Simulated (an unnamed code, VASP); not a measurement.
Two plane-wave programs on TiN

```
CELL_PARAMETERS angstrom
0.00000 2.08644 2.08644
2.08644 0.00000 2.08644
2.08644 2.08644 0.00000
ATOMIC_POSITIONS crystal
Ti 0.00000 0.00000 0.00000
N 0.50000 0.50000 0.50000
```

Alike in both runs: functional LDA; k mesh 8 × 8 × 8; occupations gaussian, width 0.1 eV; no spin polarisation.

The unnamed code relaxed the structure, and its values are those at the end. VASP's run is a single point on that final structure, the one shown.

|  | VASP | unnamed code |
| --- | --- | --- |
| version | VASP 6.6.1 | unnamed code |
| potentials or method | VASP PAW LDA potentials, release 64 (Ti_sv, N) | scalar-relativistic, plane waves, PAW |
| plane-wave cutoff (eV) | 600 | 420 |
| valence electrons in the cell | 17 | 17 |

|  | VASP | unnamed code | unnamed code less VASP |
| --- | --- | --- | --- |
| gap on the k mesh at the Fermi level (eV) | none | none | - |
| pressure (GPa) | 0.9 | 0.0 | -0.96 |

The unnamed code warns that its potentials were made for another functional, while VASP's fit it. LDA's correlation is that of Perdew and Zunger in VASP and of Perdew and Wang (1992) in the unnamed code. A gap of «none» marks a metal or a gap that the smearing closes.

Time and hardware:

- unnamed code: 0.95 s of wall time on 6 threads of an Arm Neoverse V1, started by `dft run input.yaml --threads 6 --pin off --max-ram 17408MiB --backend cpu --events-out ev --progress --plain --runs-dir out`.

Each time is that of a single run on a host shared with other jobs, which can slow it. The unnamed code's time covers its whole relaxation, of 4 steps. The unnamed code was a development build.
